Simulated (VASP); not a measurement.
# AlRu4 (P-6m2) in VASP: relaxation of cell and atoms with PBE

Aim: the relaxation of cell and atoms of AlRu4 with PBE.

Program: VASP 6.6.1. These are calculated values, not measurements. Logs are shortened: lines on timing, memory, paths and dates and some standing lists are left out, and cuts for length are marked.

### 1 The cell of the first run

It takes space group P-6m2 (No. 187, hexagonal). Conventional cell: a = 3.785 Å, b = 3.785 Å, c = 6.500 Å, α = 90.00°, β = 90.00°, γ = 120.00°. Al (site symmetry -6m2) has 2 Ru at 1.99 Å within 2.6 Å. Ru (site symmetry 3m) has 4 Ru at 2.19 to 2.34 Å within 2.9 Å. Ru (site symmetry 3m) has 1 Al at 1.99 Å and 4 Ru at 2.19 to 2.52 Å within 2.6 Å.

The cell was generated, and may not be a known phase.

### 2 Relaxation of cell and atoms, PBE

File INCAR:

```
SYSTEM = AlRu4
ALGO = Normal
EDIFF = 1E-7
EDIFFG = -0.08
ENCUT = 500
GGA = PE
GGA_COMPAT = .False.
IBRION = 2
ISIF = 3
ISMEAR = 0
LASPH = .True.
LCHARG = .False.
LREAL = .False.
LWAVE = .False.
NELM = 120
NELMIN = 4
NSW = 36
PREC = Accurate
SIGMA = 0.2
```

File KPOINTS:

```
k-points
0
Gamma
  5 5 3
  0 0 0
```

File POSCAR:

```
AlRu4
1.0
    3.7849085900      0.0000000000      0.0000000000
   -1.8924543000      3.2778269900      0.0000000000
    0.0000000000      0.0000000000      6.4999633100
Al Ru
1 4
Direct
    0.6666666700      0.3333333300      0.5000000000
    0.0000000000      0.0000000000      0.8201364600
    0.0000000000      0.0000000000      0.1798635400
    0.6666666700      0.3333333300      0.1935353100
    0.6666666700      0.3333333300      0.8064646900
```

Potentials or basis: VASP PAW PBE potentials, release 64 (Al, Ru_pv).

Started as:

```sh
$ cat potpaw_PBE.64/Al/POTCAR potpaw_PBE.64/Ru_pv/POTCAR > POTCAR
$ mpirun -np 1 vasp_std > vasp.out
```

OUTCAR:

```text
SYSTEM = AlRu4
   EDIFF = 1E-7
   EDIFFG = -0.08
   ENCUT = 500
   GGA = PE
   IBRION = 2
   ISIF = 3
   ISMEAR = 0
   LASPH = .True.
   LREAL = .False.
   NELM = 120
   NELMIN = 4
   NSW = 36
   PREC = Accurate

 ion  position               nearest neighbor table
   1  0.667  0.333  0.500-   4 1.99   5 1.99   2 3.02   3 3.02   2 3.02   3 3.02   2 3.02   3 3.02

   2  0.000  0.000  0.820-   5 2.19   5 2.19   5 2.19   3 2.34   1 3.02   1 3.02   1 3.02   4 3.27
                             4 3.27   4 3.27
   3  0.000  0.000  0.180-   4 2.19   4 2.19   4 2.19   2 2.34   1 3.02   1 3.02   1 3.02   5 3.27
                             5 3.27   5 3.27
   4  0.667  0.333  0.194-   1 1.99   3 2.19   3 2.19   3 2.19   5 2.52   2 3.27   2 3.27   2 3.27

   5  0.667  0.333  0.806-   1 1.99   2 2.19   2 2.19   2 2.19   4 2.52   3 3.27   3 3.27   3 3.27

  LATTYP: Found a hexagonal cell.
 ALAT       =     3.7849085900
 C/A-ratio  =     1.7173369331

  Lattice vectors:

 A1 = (   3.7849085900,   0.0000000000,   0.0000000000)
 A2 = (  -1.8924543000,   3.2778269900,   0.0000000000)
 A3 = (   0.0000000000,   0.0000000000,   6.4999633100)

Analysis of symmetry for initial positions (statically):
=====================================================================
 Subroutine PRICEL returns:
 Original cell was already a primitive cell.

 Routine SETGRP: Setting up the symmetry group for a
 hexagonal supercell.

 Subroutine GETGRP returns: Found 12 space group operations
 (whereof 12 operations were pure point group operations)
 out of a pool of 24 trial point group operations.

The static configuration has the point symmetry D_3h.

Analysis of symmetry for dynamics (positions and initial velocities):
=====================================================================
 Subroutine PRICEL returns:
 Original cell was already a primitive cell.

 Routine SETGRP: Setting up the symmetry group for a
 hexagonal supercell.

 Subroutine GETGRP returns: Found 12 space group operations
 (whereof 12 operations were pure point group operations)
 out of a pool of 24 trial point group operations.

The dynamic configuration has the point symmetry D_3h.

 Subroutine INISYM returns: Found 12 space group operations
 (whereof 12 operations are pure point group operations),
 and found     1 'primitive' translations

----------------------------------------------------------------------------------------

                                     Primitive cell

  volume of cell :      80.6403

  direct lattice vectors                    reciprocal lattice vectors
     3.784908590  0.000000000  0.000000000     0.264207173  0.152540083  0.000000000
    -1.892454300  3.277826990  0.000000000     0.000000000  0.305080165  0.000000000
     0.000000000  0.000000000  6.499963310     0.000000000  0.000000000  0.153847022

  length of vectors
     3.784908590  3.784908593  6.499963310     0.305080166  0.305080165  0.153847022

  position of ions in fractional coordinates (direct lattice)
     0.666666670  0.333333330  0.500000000
     0.000000000  0.000000000  0.820136460
     0.000000000  0.000000000  0.179863540
     0.666666670  0.333333330  0.193535310
     0.666666670  0.333333330  0.806464690

  ion indices of the primitive-cell ions
   primitive index   ion index
                 1           1
                 2           2
                 3           3
                 4           4
                 5           5

----------------------------------------------------------------------------------------

 KPOINTS: k-points

Automatic generation of k-mesh.
 Grid dimensions read from file:
 generate k-points for:    5    5    3

 Generating k-lattice:

  Cartesian coordinates                     Fractional coordinates (reciprocal lattice)
     0.052841435  0.030508017  0.000000000     0.200000000  0.000000000  0.000000000
     0.000000000  0.061016033  0.000000000     0.000000000  0.200000000  0.000000000
     0.000000000  0.000000000  0.051282341     0.000000000  0.000000000  0.333333333

  Length of vectors
     0.061016033  0.061016033  0.051282341

  Shift w.r.t. Gamma in fractional coordinates (k-lattice)
     0.000000000  0.000000000  0.000000000

 Subroutine IBZKPT returns following result:
 ===========================================

 Found     10 irreducible k-points:

 Following reciprocal coordinates:
            Coordinates               Weight
  0.000000  0.000000  0.000000      1.000000
  0.200000  0.000000  0.000000      6.000000
  0.400000  0.000000  0.000000      6.000000
  0.200000  0.200000  0.000000      6.000000
  0.400000  0.200000  0.000000      6.000000
  0.000000  0.000000  0.333333      2.000000
  0.200000  0.000000  0.333333     12.000000
  0.400000  0.000000  0.333333     12.000000
  0.200000  0.200000  0.333333     12.000000
  0.400000  0.200000  0.333333     12.000000
   k-points           NKPTS =     10   k-points in BZ     NKDIM =     10   number of bands    NBANDS=     35
   number of dos      NEDOS =    301   number of ions     NIONS =      5
   total plane-waves  NPLWV =  37632
   dimension x,y,z NGX =    28 NGY =   28 NGZ =   48
   dimension x,y,z NGXF=    56 NGYF=   56 NGZF=   96
   ions per type =               1   4
   NGX,Y,Z   is equivalent  to a cutoff of  12.30, 12.30, 12.28 a.u.
   NGXF,Y,Z  is equivalent  to a cutoff of  24.60, 24.60, 24.55 a.u.
 SYSTEM =  AlRu4
   PREC   = accura    normal or accurate (medium, high low for compatibility)
   ISTART =      0    job   : 0-new  1-cont  2-samecut
   ICHARG =      2    charge: 1-file 2-atom 10-const
   ISPIN  =      1    spin polarized calculation?
   LNONCOLLINEAR =      F non collinear calculations
   LSORBIT =      F    spin-orbit coupling
   LASPH  =      T    aspherical Exc in radial PAW
   ENCUT  =  500.0 eV  36.75 Ry    6.06 a.u.   6.90  6.90 11.85*2*pi/ulx,y,z
   NELM   =    120;   NELMIN=  4; NELMDL= -5     # of ELM steps
   EDIFF  = 0.1E-06   stopping-criterion for ELM
   LREAL  =      F    real-space projection
   EDIFFG = -.8E-01   stopping-criterion for IOM
   NSW    =     36    number of steps for IOM
   IBRION =      2    ionic relax: 0-MD 1-quasi-New 2-CG
   NFREE  =      1    steps in history (QN), initial steepest desc. (CG)
   ISIF   =      3    stress and relaxation
   ISYM   =      2    0-nonsym 1-usesym 2-fastsym
   POTIM  = 0.5000    time-step for ionic-motion
   TEBEG  =    0.0;   TEEND  =   0.0 temperature during run
   PSTRESS=    0.0 pullay stress
   NELECT =      59.0000    total number of electrons
   NUPDOWN=      -1.0000    fix difference up-down
   EMIN   =  10.00;   EMAX   =-10.00  energy-range for DOS
   EFERMI =   0.00;   METHOD = LEGACY
   ISMEAR =     0;   SIGMA  =   0.20  broadening in eV -4-tet -1-fermi 0-gaus
   EFERMI_NEDOS =   21; number of points for ismear=-14 and -15
   IALGO  =     38    algorithm
   IMIX   =      4    mixing-type and parameters
     AMIX     =   0.40;   BMIX     =  1.00
     AMIX_MAG =   1.60;   BMIX_MAG =  1.00
  volume/ion in A,a.u.               =      16.13       108.84
  Fermi-wavevector in a.u.,A,eV,Ry     =   1.475168  2.787663 29.607906  2.176120
  Thomas-Fermi vector in A             =   2.589850
   LORBIT       =      0    0 simple, 1 ext, 2 COOP (PROOUT), +10 PAW based schemes
   GGA     = PE    functional components
   LHFCALC =     F    Hartree Fock is set to
   AEXX    =    0.0000 exact exchange contribution
   IVDW    =     0    specifies the selected vdW correction
   LEPSILON=     F    determine dielectric tensor
   LRPA    =     F    only Hartree local field effects (RPA)
 conjugate gradient relaxation of ions
 non-spin polarized calculation
 Gauss-broadening in eV      SIGMA  =   0.20
  energy-cutoff  :      500.00
  volume of cell :       80.64
 maximum number of plane-waves:      2061
 NGX is ok and might be reduce to    28

--------------------------------------- Ionic step        1  -------------------------------------------

 number of electron      58.9999985 magnetization

 Free energy of the ion-electron system (eV)
  ---------------------------------------------------
  ext. energy  EPLUGINS =         0.00000000
  ---------------------------------------------------
  free energy    TOTEN  =       -30.55466676 eV

  energy without entropy =      -30.49798991  energy(sigma->0) =      -30.52632833

------------------------ aborting loop because EDIFF is reached ----------------------------------------

  FORCE on cell =-STRESS in cart. coord.  units (eV):
  Direction    XX          YY          ZZ          XY          YZ          ZX
  --------------------------------------------------------------------------------------
  -------------------------------------------------------------------------------------
  Total       32.3562715     32.3562715     38.9180845     -0.0000000      0.0000000      0.0000000
  in kB      642.8604768    642.8604768    773.2318099     -0.0000010      0.0000000      0.0000000
  external PRESSURE =     686.3175878 kB  Pullay stress =       0.0000000 kB
[... 24 lines left out ...]
  energy  without entropy=      -30.4979899104  energy(sigma->0) =      -30.52632833

--------------------------------------- Ionic step        2  -------------------------------------------

 number of electron      59.0000039 magnetization

 E-fermi :   1.5188     XC(G=0):  -7.9618

 val. band max:        1.5165138923   @ k =   0.2000   0.2000   0.0000
 cond. band min:       1.5428644298   @ k =   0.2000   0.2000   0.3333
 fundamental gap:      0.0263505375
 Fermi energy:         1.5188093829

 k-point     1 :       0.0000    0.0000    0.0000
  band No.  band energies     occupation
      1     -40.7755      2.00000
      2     -40.7085      2.00000
      3     -40.7085      2.00000
      4     -40.6909      2.00000
      5     -40.6909      2.00000
      6     -40.5590      2.00000
[... 440 lines left out ...]
  FREE ENERGIE OF THE ION-ELECTRON SYSTEM (eV)
  ---------------------------------------------------
  free  energy   TOTEN  =       -35.1849607821 eV

  energy  without entropy=      -35.0586917501  energy(sigma->0) =      -35.12182627

[... ionic steps 4 to 11 ...]

--------------------------------------- Ionic step       12  -------------------------------------------

 number of electron      59.0000006 magnetization

------------------------ aborting loop because EDIFF is reached ----------------------------------------

  FORCE on cell =-STRESS in cart. coord.  units (eV):
  Direction    XX          YY          ZZ          XY          YZ          ZX
  --------------------------------------------------------------------------------------
  -------------------------------------------------------------------------------------
  Total        0.2004169      0.2004169     -0.8813241     -0.0000000      0.0000000      0.0000000
  in kB        2.9651080      2.9651080    -13.0389282     -0.0000000      0.0000000      0.0000000
  external PRESSURE =      -2.3695707 kB  Pullay stress =       0.0000000 kB
[... 63 lines left out ...]
  energy  without entropy=      -35.5957018573  energy(sigma->0) =      -35.64769554

--------------------------------------- Ionic step       14  -------------------------------------------

 number of electron      59.0000005 magnetization

 Free energy of the ion-electron system (eV)
  ---------------------------------------------------
  ext. energy  EPLUGINS =         0.00000000
  ---------------------------------------------------
  free energy    TOTEN  =       -35.70012907 eV

  energy without entropy =      -35.59635508  energy(sigma->0) =      -35.64824208

 E-fermi :   6.1884     XC(G=0): -10.4822

 val. band max:        6.1583183746   @ k =   0.4000   0.0000   0.3333
 cond. band min:       6.1963392703   @ k =   0.2000   0.2000   0.0000
 fundamental gap:      0.0380208957
 Fermi energy:         6.1884179719

 k-point     1 :       0.0000    0.0000    0.0000
  band No.  band energies     occupation
      1     -37.4106      2.00000
      2     -37.1333      2.00000
      3     -37.1333      2.00000
      4     -36.9977      2.00000
      5     -36.9977      2.00000
      6     -36.9065      2.00000
[... 401 lines left out ...]
  FREE ENERGIE OF THE ION-ELECTRON SYSTEM (eV)
  ---------------------------------------------------
  free  energy   TOTEN  =       -35.7001290697 eV

  energy  without entropy=      -35.5963550814  energy(sigma->0) =      -35.64824208

 reached required accuracy - stopping structural energy minimisation
```

Run time: 5.4 min. Hardware: 1 thread of Intel Xeon 8481C, shared host; peak memory 0.2 GiB.

Results:

* Free energy: -35.7001 eV
* Relaxed volume: 21.61 Å³/atom
* Relaxed cell: a = 4.186 Å, b = 4.186 Å, c = 7.120 Å, α = 90.00°, β = 90.00°, γ = 120.00°
* Space group after relaxing (to 0.1 Å): P-6m2 (No. 187)
* Pressure after relaxing: 0.3 GPa
* Largest force after relaxing: 0.042 eV/Å
* Band gap on the k mesh: zero (an odd number of electrons rules out a gap without spin polarisation)

Forces on the atoms (eV/Å):
```
Al   0.000  0.000  0.000
Ru   0.000  0.000  0.004
Ru   0.000  0.000 -0.004
Ru   0.000  0.000  0.042
Ru   0.000  0.000 -0.042
```

Final structure:
```
Al Ru
1.0
     4.18629    0.00000    0.00000
    -2.09314    3.62543    0.00000
     0.00000    0.00000    7.12013
Al Ru
1 4
Direct
  0.66667 0.33333 0.50000
  0.00000 0.00000 0.83936
  0.00000 0.00000 0.16064
  0.66667 0.33333 0.16589
  0.66667 0.33333 0.83411
```

Levels at points of the mesh, in eV from the Fermi level:
```csv
k point,band 27,band 28,band 29,band 30,band 31,band 32
"(0.00, 0.00, 0.00)",-1.48,-1.48,-1.29,-1.29,-1.18,-1.18
```

Caveat: the k points lie up to 0.35 Å⁻¹ apart in the final cell, too coarse for converged energies and pressures of a metal; the volume moved by over 15 % at a fixed basis, so the end points are rough; the relaxation stopped at a loose force limit of 0.08 eV/Å, so its end isn't a converged minimum.

The gap in the log of VASP goes by the Fermi energy; the results here count the filled bands.